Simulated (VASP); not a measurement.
MoSeO, a slab with vacuum:

```
Mo O Se
1.0
     3.05772    0.00000    0.00000
    -1.52886    2.64806    0.00000
     0.00000    0.00000   30.15497
Mo O Se
1 1 1
Direct
  0.33333 0.66667 0.30567
  0.66667 0.33333 0.34223
  0.66667 0.33333 0.24748
```

Base run:

- Program: VASP 6.6.1
- Functional: PBE
- Potentials or basis: VASP PAW PBE potentials, release 64 (Mo_sv, O, Se)
- Cutoff: 520 eV
- k mesh: 6 × 6 × 1
- Occupations: gaussian, width 0.01 eV
- Spin: no spin polarisation

Its results: band gap on the k mesh 0.79 eV (least direct gap 1.98 eV); largest force 0.396 eV/Å.

The run is repeated on the same cell with these changes: k mesh from 6 × 6 × 1 to 8 × 8 × 1. What comes out?

Band gap on the k mesh 0.89 eV (least direct gap 2.01 eV); largest force 0.395 eV/Å.

A k mesh can miss the band edges.

Timing: of two timed runs behind this (PBE single point; inputs of 3 atoms), the shorter took 40 s of wall time and the longer 53 s, on one MPI rank of Intel Xeon 8481C. Launch command: `mpirun -np 1 vasp_std > vasp.out`. The hosts were shared with other jobs.
